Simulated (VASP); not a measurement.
Input of a VASP 6.6.1 run:

File INCAR:

```
SYSTEM = CuO
PREC = Accurate
ENCUT = 600
EDIFF = 1E-6
ISMEAR = 0
SIGMA = 0.05
LREAL = .False.
LASPH = .True.
NELM = 200
ALGO = Normal
ISIF = 2
LWAVE = .False.
LCHARG = .False.
ISPIN = 2
MAGMOM = 0 0 0 0
LORBIT = 11
NUPDOWN = 0.0
LMAXMIX = 4
LDAU = .True.
LDAUTYPE = 2
LDAUL = 2 -1
LDAUU = 3 0
LDAUJ = 0 0
LDAUPRINT = 1
GGA = PE
NBANDS = 29
GGA_COMPAT = .False.
```

File KPOINTS:

```
Automatic mesh
0
Gamma
  7 7 4
  0 0 0
```

File POSCAR:

```
CuO
1.0
    2.3446497600     -1.7133998200      0.0000000000
    2.3446497600      1.7133998200      0.0000000000
   -0.8605499100      0.0000000000      5.0594394800
Cu O
2 2
Direct
    0.0032000000      0.4968000000      0.0000000000
    0.4968000000      0.0032000000      0.5000000000
    0.5714000000      0.4056000000      0.2537000000
    0.4056000000      0.5714000000      0.7537000000
```

Potentials or basis: VASP PAW PBE potentials, release 64 (Cu, O).

The run is started by

```console
$ cat potpaw_PBE.64/Cu/POTCAR potpaw_PBE.64/O/POTCAR > POTCAR
$ mpirun -np 1 vasp_std > vasp.out
```

(1) What does it give for the largest force?

(2) What does it give for the pressure?

Answers

(1) 0.737 eV/Å.

(2) 4.0 GPa.

Caveat: the cell stands under pressure; the total moment is fixed, so each spin has its own Fermi level.

Cost: the PBE+U single point behind this (4 atoms in its input) took 4.4 min of wall time on one MPI rank of virtual AMD Turin. The host was shared with other jobs.
